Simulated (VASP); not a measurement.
# TePt3W (P1) in VASP: relaxation of cell and atoms with PBE

Aim: the relaxation of cell and atoms of TePt3W with PBE.

Everything below comes from runs of VASP 6.6.1. Logs are shortened: lines on timing, memory, paths and dates and some standing lists are left out, and cuts for length are marked.

### Step 1. The cell of the first run

The typed cell holds 10 atoms: a = 4.665 Å, b = 4.682 Å, c = 9.222 Å, α = 92.53°, β = 97.35°, γ = 94.21°.

### Step 2. Relaxation of cell and atoms, PBE

INCAR reads:

```
SYSTEM = TePt3W
PREC     = Accurate       ! precision mode
ENCUT    = 600            ! plane-wave cutoff, eV
EDIFF    = 1E-7           ! SCF threshold, eV
ISMEAR   = 0              ! smearing method
SIGMA    = 0.1            ! smearing width, eV
LREAL    = .False.        ! projectors in reciprocal space
LASPH    = .True.         ! aspherical terms in the spheres
NELM     = 60             ! most SCF steps
ALGO     = Normal         ! electronic algorithm
ISIF     = 3              ! what is computed and relaxed
LWAVE    = .False.        ! write WAVECAR
LCHARG   = .False.        ! write CHGCAR
GGA      = PE             ! functional
IBRION   = 2              ! ionic algorithm
NSW      = 90             ! ionic steps
EDIFFG   = -0.04          ! ionic threshold
```

KPOINTS reads:

```
regular mesh
0
Gamma
  4 4 2
  0 0 0
```

POSCAR reads:

```
TePt3W
1.0
   -4.6374362080      0.0314281346      0.5035350222
    0.3723300422      4.6664199238     -0.0486568264
    0.1833351096     -0.5192392284     -9.2058904714
Te Pt W
2 6 2
Direct
    0.1444408931      0.0534626916      0.9655431122
    0.0683403414      0.0133165609      0.4686255471
    0.8612989144      0.4890199654      0.3230995343
    0.9478232265      0.4384159597      0.6613824502
    0.4227535383      0.5782713354      0.5097477183
    0.5605745593      0.6932552328      0.0228426370
    0.5268909096      0.9797217428      0.2975816895
    0.6978629155      0.9244445494      0.7539920156
    0.3126786432      0.4318892300      0.2105020867
    0.4573360586      0.3982027317      0.7866832090
```

Potentials or basis: VASP PAW PBE potentials, release 64 (Te, Pt, W_sv).

Launch:

```sh
cat potpaw_PBE.64/Te/POTCAR potpaw_PBE.64/Pt/POTCAR potpaw_PBE.64/W_sv/POTCAR > POTCAR
mpirun -np 1 vasp_std > vasp.out
```

OUTCAR:

```text
SYSTEM = TePt3W
   PREC = Accurate
   ENCUT = 600
   EDIFF = 1E-7
   ISMEAR = 0
   LREAL = .False.
   LASPH = .True.
   NELM = 60
   ISIF = 3
   GGA = PE
   IBRION = 2
   NSW = 90
   EDIFFG = -0.04

 ion  position               nearest neighbor table
   1  0.144  0.053  0.966-   8 2.68   6 2.68   9 2.80  10 2.82   6 3.21   7 3.39   6 3.43   4 3.46
                             8 3.50
   2  0.068  0.013  0.469-   5 2.73   4 2.75   3 2.79   7 2.79   3 2.82   7 2.82   5 3.00   4 3.34
                             8 3.35   9 3.40   5 3.58  10 3.58
   3  0.861  0.489  0.323-   9 2.49   9 2.63   7 2.74   2 2.79   2 2.82   7 2.87   5 2.88   5 2.94
                             4 3.12   6 3.16
   4  0.948  0.438  0.661-  10 2.53  10 2.69   2 2.75   8 2.78   5 2.80   8 2.81   5 2.82   3 3.12
                             2 3.34   1 3.46
   5  0.423  0.578  0.510-  10 2.71   2 2.73   9 2.79   4 2.80   4 2.82   8 2.82   7 2.83   3 2.88
                             3 2.94   2 3.00   7 3.45   2 3.58
   6  0.561  0.693  0.023-  10 2.50   9 2.51   1 2.68   7 2.84   8 2.88   3 3.16   1 3.21   1 3.43

   7  0.527  0.980  0.298-   9 2.53   9 2.73   3 2.74   2 2.79   2 2.82   5 2.83   6 2.84   3 2.87
                             1 3.39   5 3.45
   8  0.698  0.924  0.754-  10 2.58  10 2.68   1 2.68   4 2.78   4 2.81   5 2.82   6 2.88   2 3.35
                             1 3.50
   9  0.313  0.432  0.211-   3 2.49   6 2.51   7 2.53   3 2.63   7 2.73   5 2.79   1 2.80   2 3.40

  10  0.457  0.398  0.787-   6 2.50   4 2.53   8 2.58   8 2.68   4 2.69   5 2.71   1 2.82   2 3.58

  LATTYP: Found a triclinic cell.
 ALAT       =     6.3614323197
 B/A-ratio  =     0.7332938210
 C/A-ratio  =     2.1110416621
 COS(alpha) =     0.0366034071
 COS(beta)  =     0.5622517968
 COS(gamma) =     0.6792243685

  Lattice vectors:

 A1 = (  -4.2651061658,   4.6978480584,   0.4548781958)
 A2 = (  -4.6374362080,   0.0314281346,   0.5035350222)
 A3 = (   0.5613249748,   9.8520790760,   9.1085768186)

Analysis of symmetry for initial positions (statically):
=====================================================================
 Subroutine PRICEL returns:
 Original cell was already a primitive cell.

 Routine SETGRP: Setting up the symmetry group for a
 triclinic supercell.

 Subroutine GETGRP returns: Found  1 space group operations
 (whereof  1 operations were pure point group operations)
 out of a pool of  2 trial point group operations.

The static configuration has the point symmetry C_1 .

Analysis of symmetry for dynamics (positions and initial velocities):
=====================================================================
 Subroutine PRICEL returns:
 Original cell was already a primitive cell.

 Routine SETGRP: Setting up the symmetry group for a
 triclinic supercell.

 Subroutine GETGRP returns: Found  1 space group operations
 (whereof  1 operations were pure point group operations)
 out of a pool of  2 trial point group operations.

The dynamic configuration has the point symmetry C_1 .

 Subroutine INISYM returns: Found  1 space group operations
 (whereof  1 operations are pure point group operations),
 and found     1 'primitive' translations

----------------------------------------------------------------------------------------

                                     Primitive cell

  volume of cell :     198.9140

  direct lattice vectors                    reciprocal lattice vectors
    -4.637436208  0.031428135  0.503535022    -0.216092443  0.017186869 -0.005272866
     0.372330042  4.666419924 -0.048656826     0.000140105  0.214159945 -0.012076459
     0.183335110 -0.519239228 -9.205890471    -0.011820359 -0.000191850 -0.108850684

  length of vectors
     4.664799013  4.681503183  9.222344632     0.216838963  0.214500215  0.109490771

  position of ions in fractional coordinates (direct lattice)
     0.144440893  0.053462692  0.965543112
     0.068340341  0.013316561  0.468625547
     0.861298914  0.489019965  0.323099534
     0.947823226  0.438415960  0.661382450
     0.422753538  0.578271335  0.509747718
     0.560574559  0.693255233  0.022842637
     0.526890910  0.979721743  0.297581689
     0.697862915  0.924444549  0.753992016
     0.312678643  0.431889230  0.210502087
     0.457336059  0.398202732  0.786683209

  ion indices of the primitive-cell ions
   primitive index   ion index
                 1           1
                 2           2
                 3           3
                 4           4
                 5           5
                 6           6
                 7           7
                 8           8
                 9           9
                10          10

----------------------------------------------------------------------------------------

 KPOINTS: regular mesh

Automatic generation of k-mesh.
 Grid dimensions read from file:
 generate k-points for:    4    4    2

 Generating k-lattice:

  Cartesian coordinates                     Fractional coordinates (reciprocal lattice)
    -0.054023111  0.004296717 -0.001318217     0.250000000 -0.000000000  0.000000000
     0.000035026  0.053539986 -0.003019115     0.000000000  0.250000000  0.000000000
    -0.005910180 -0.000095925 -0.054425342     0.000000000  0.000000000  0.500000000

  Length of vectors
     0.054209741  0.053625054  0.054745386

  Shift w.r.t. Gamma in fractional coordinates (k-lattice)
     0.000000000  0.000000000  0.000000000

 Subroutine IBZKPT returns following result:
 ===========================================

 Found     20 irreducible k-points:

 Following reciprocal coordinates:
            Coordinates               Weight
  0.000000  0.000000  0.000000      1.000000
  0.250000  0.000000 -0.000000      2.000000
  0.500000  0.000000 -0.000000      1.000000
 -0.000000  0.250000  0.000000      2.000000
  0.250000  0.250000 -0.000000      2.000000
  0.500000  0.250000 -0.000000      2.000000
[... 12 lines left out ...]
  0.250000  0.500000  0.500000      2.000000
  0.500000  0.500000  0.500000      1.000000
   k-points           NKPTS =     20   k-points in BZ     NKDIM =     20   number of bands    NBANDS=     60
   number of dos      NEDOS =    301   number of ions     NIONS =     10
   total plane-waves  NPLWV = 128000
   dimension x,y,z NGX =    40 NGY =   40 NGZ =   80
   dimension x,y,z NGXF=    80 NGYF=   80 NGZF=  160
   ions per type =               2   6   2
   NGX,Y,Z   is equivalent  to a cutoff of  14.26, 14.20, 14.42 a.u.
   NGXF,Y,Z  is equivalent  to a cutoff of  28.51, 28.41, 28.84 a.u.
 SYSTEM =  TePt3W
   PREC   = accura    normal or accurate (medium, high low for compatibility)
   ISTART =      0    job   : 0-new  1-cont  2-samecut
   ICHARG =      2    charge: 1-file 2-atom 10-const
   ISPIN  =      1    spin polarized calculation?
   LNONCOLLINEAR =      F non collinear calculations
   LSORBIT =      F    spin-orbit coupling
   LASPH  =      T    aspherical Exc in radial PAW
   ENCUT  =  600.0 eV  44.10 Ry    6.64 a.u.   9.32  9.35 18.42*2*pi/ulx,y,z
   NELM   =     60;   NELMIN=  2; NELMDL= -5     # of ELM steps
   EDIFF  = 0.1E-06   stopping-criterion for ELM
   LREAL  =      F    real-space projection
   EDIFFG = -.4E-01   stopping-criterion for IOM
   NSW    =     90    number of steps for IOM
   IBRION =      2    ionic relax: 0-MD 1-quasi-New 2-CG
   NFREE  =      1    steps in history (QN), initial steepest desc. (CG)
   ISIF   =      3    stress and relaxation
   ISYM   =      2    0-nonsym 1-usesym 2-fastsym
   POTIM  = 0.5000    time-step for ionic-motion
   TEBEG  =    0.0;   TEEND  =   0.0 temperature during run
   PSTRESS=    0.0 pullay stress
   NELECT =     100.0000    total number of electrons
   NUPDOWN=      -1.0000    fix difference up-down
   EMIN   =  10.00;   EMAX   =-10.00  energy-range for DOS
   EFERMI =   0.00;   METHOD = LEGACY
   ISMEAR =     0;   SIGMA  =   0.10  broadening in eV -4-tet -1-fermi 0-gaus
   EFERMI_NEDOS =   21; number of points for ismear=-14 and -15
   IALGO  =     38    algorithm
   IMIX   =      4    mixing-type and parameters
     AMIX     =   0.40;   BMIX     =  1.00
     AMIX_MAG =   1.60;   BMIX_MAG =  1.00
  volume/ion in A,a.u.               =      19.89       134.23
  Fermi-wavevector in a.u.,A,eV,Ry     =   1.301726  2.459906 23.054957  1.694492
  Thomas-Fermi vector in A             =   2.432841
   LORBIT       =      0    0 simple, 1 ext, 2 COOP (PROOUT), +10 PAW based schemes
   GGA     = PE    functional components
   LHFCALC =     F    Hartree Fock is set to
   AEXX    =    0.0000 exact exchange contribution
   IVDW    =     0    specifies the selected vdW correction
   LEPSILON=     F    determine dielectric tensor
   LRPA    =     F    only Hartree local field effects (RPA)
 conjugate gradient relaxation of ions
 non-spin polarized calculation
 Gauss-broadening in eV      SIGMA  =   0.10
  energy-cutoff  :      600.00
  volume of cell :      198.91
 maximum number of plane-waves:      6668
 NGX is ok and might be reduce to    40

--------------------------------------- Ionic step        1  -------------------------------------------

 number of electron     100.0000000 magnetization

 number of electron      99.9999998 magnetization

 Free energy of the ion-electron system (eV)
  ---------------------------------------------------
  ext. energy  EPLUGINS =         0.00000000
  ---------------------------------------------------
  free energy    TOTEN  =       -67.48931807 eV

  energy without entropy =      -67.46517613  energy(sigma->0) =      -67.47724710

------------------------ aborting loop because EDIFF is reached ----------------------------------------

  FORCE on cell =-STRESS in cart. coord.  units (eV):
  Direction    XX          YY          ZZ          XY          YZ          ZX
  --------------------------------------------------------------------------------------
  -------------------------------------------------------------------------------------
  Total        0.6901017      1.1654067      1.1154379     -0.4537996      0.0446199     -0.2213436
  in kB        5.5585086      9.3869111      8.9844314     -3.6551847      0.3593963     -1.7828393
  external PRESSURE =       7.9766170 kB  Pullay stress =       0.0000000 kB
[... 113 lines left out ...]
  FREE ENERGIE OF THE ION-ELECTRON SYSTEM (eV)
  ---------------------------------------------------
  free  energy   TOTEN  =       -67.5052165594 eV

  energy  without entropy=      -67.4804906010  energy(sigma->0) =      -67.49285358

[... ionic steps 4 to 18 ...]

--------------------------------------- Ionic step       19  -------------------------------------------

 number of electron      99.9999999 magnetization

------------------------ aborting loop because EDIFF is reached ----------------------------------------
[... 83 lines left out ...]
--------------------------------------- Ionic step       21  -------------------------------------------

 number of electron      99.9999999 magnetization

 Free energy of the ion-electron system (eV)
  ---------------------------------------------------
  ext. energy  EPLUGINS =         0.00000000
  ---------------------------------------------------
  free energy    TOTEN  =       -67.63525517 eV

  energy without entropy =      -67.60834261  energy(sigma->0) =      -67.62179889

 E-fermi :   8.7729     XC(G=0): -11.6739

 val. band max:        8.7608611818   @ k =   0.2500   0.0000  -0.0000
 cond. band min:       8.7790596415   @ k =   0.5000   0.5000  -0.0000
 fundamental gap:      0.0181984597
 Fermi energy:         8.7728633005

 k-point     1 :       0.0000    0.0000    0.0000
  band No.  band energies     occupation
      1     -65.9186      2.00000
      2     -65.8103      2.00000
      3     -30.1495      2.00000
      4     -30.1140      2.00000
      5     -30.0604      2.00000
      6     -30.0248      2.00000
[... 1286 lines left out ...]
  FREE ENERGIE OF THE ION-ELECTRON SYSTEM (eV)
  ---------------------------------------------------
  free  energy   TOTEN  =       -67.6352551676 eV

  energy  without entropy=      -67.6083426075  energy(sigma->0) =      -67.62179889

 reached required accuracy - stopping structural energy minimisation
```

It took 59 min on 1 thread of Intel Xeon 6975P-C (Granite Rapids), shared host; peak memory 0.54 GiB.

Results:

```
Free energy                           : -67.6353 eV
Relaxed volume                        : 20.07 Å³/atom
Relaxed cell                          : a = 4.651 Å, b = 4.724 Å, c = 9.271 Å, α = 92.83°, β = 98.40°, γ = 93.78°
Space group after relaxing (to 0.1 Å) : P1 (No. 1)
Energy gained by relaxing             : 14.6 meV/atom
Ionic steps                           : 21
Pressure after relaxing               : 0.0 GPa
Largest force after relaxing          : 0.028 eV/Å
Band gap on the k mesh                : zero (bands 50 and 51 overlap by 0.13 eV)
```

Forces on the atoms (eV/Å):
```
Te   0.006  0.001  0.000
Te   0.020 -0.005  0.012
Pt  -0.003  0.010 -0.007
Pt  -0.024 -0.016  0.000
Pt   0.022  0.003  0.006
Pt  -0.020  0.014 -0.005
Pt   0.011  0.007 -0.007
Pt  -0.016 -0.024  0.001
W    0.018  0.006 -0.005
W   -0.015  0.005  0.004
```

The path:
```
step  energy change (eV)  largest force (eV/Å)  pressure (GPa)  volume (Å³)
   1              0.0000                0.3665            0.80       198.91
   2             -0.0142                0.4127           -1.61       201.78
   3             -0.0159                0.3997           -1.04       201.07
   4             -0.0329                0.4091           -0.61       200.63
   5             -0.0467                0.4203            0.28       199.81
   6             -0.0650                0.3848            0.25       199.89
   7             -0.0975                0.3520            0.22       200.14
   8             -0.0994                0.4107            0.24       200.23
   9             -0.1180                0.2655           -0.41       201.09
  10             -0.1196                0.2444           -0.64       201.42
  11             -0.1266                0.2389            0.95       199.66
  12             -0.1273                0.2071            0.58       200.06
  13             -0.1368                0.1277            0.14       200.57
  14             -0.1382                0.1478           -0.10       200.84
  15             -0.1423                0.0868            0.03       200.68
  16             -0.1434                0.0960            0.15       200.54
  17             -0.1449                0.0645           -0.27       201.05
  18             -0.1449                0.0662           -0.24       201.00
  19             -0.1451                0.0957            0.31       200.38
  20             -0.1455                0.0479            0.06       200.66
  21             -0.1459                0.0284            0.02       200.69
```

Final structure:
```yaml
crystal:
  lattice:
    - [-4.61836, 0.04737, 0.54632]
    - [0.35714, 4.71024, -0.03766]
    - [0.26440, -0.55288, -9.25032]
  atoms:
    - { symbol: Te, position: [0.15518, 0.05703, 0.96821] }
    - { symbol: Te, position: [0.09680, 0.04971, 0.45169] }
    - { symbol: Pt, position: [0.84947, 0.50343, 0.32786] }
    - { symbol: Pt, position: [0.93592, 0.41353, 0.65993] }
    - { symbol: Pt, position: [0.41608, 0.60232, 0.52073] }
    - { symbol: Pt, position: [0.55119, 0.67368, 0.02262] }
    - { symbol: Pt, position: [0.53209, 0.97622, 0.28979] }
    - { symbol: Pt, position: [0.70286, 0.90720, 0.76117] }
    - { symbol: W, position: [0.30172, 0.43534, 0.21352] }
    - { symbol: W, position: [0.45869, 0.38155, 0.78447] }
```

Levels at points of the mesh, in eV from the Fermi level:
| k point | band 46 | band 47 | band 48 | band 49 | band 50 | band 51 | band 52 | band 53 | band 54 | band 55 |
| --- | --- | --- | --- | --- | --- | --- | --- | --- | --- | --- |
| (0.00, 0.00, 0.00) | -1.31 | -1.24 | -0.94 | -0.34 | -0.16 | -0.06 | 0.65 | 0.91 | 1.10 | 1.20 |
| (0.50, 0.00, 0.00) | -1.36 | -0.86 | -0.63 | -0.38 | 0.01 | 0.16 | 0.70 | 0.90 | 1.27 | 1.30 |
| (0.00, 0.50, 0.00) | -1.14 | -0.84 | -0.70 | -0.52 | 0.07 | 0.52 | 0.65 | 0.87 | 1.06 | 1.44 |
| (0.50, 0.50, 0.00) | -1.28 | -1.16 | -0.95 | -0.80 | -0.50 | 0.01 | 1.01 | 1.22 | 1.22 | 1.49 |
| (0.00, 0.00, 0.50) | -1.40 | -1.25 | -0.98 | -0.72 | -0.20 | 0.23 | 0.48 | 0.65 | 0.95 | 1.13 |
| (0.50, 0.00, 0.50) | -1.23 | -0.88 | -0.74 | -0.58 | -0.30 | 0.16 | 0.42 | 0.99 | 1.23 | 1.39 |
| (0.00, 0.50, 0.50) | -1.31 | -1.04 | -0.50 | -0.40 | -0.14 | 0.45 | 0.77 | 0.97 | 1.15 | 1.45 |
| (0.50, 0.50, 0.50) | -1.43 | -1.34 | -0.88 | -0.46 | -0.29 | 0.14 | 0.73 | 1.09 | 1.27 | 1.71 |

Caveat: spin-orbit coupling is left out, which moves the levels of the heavy elements.
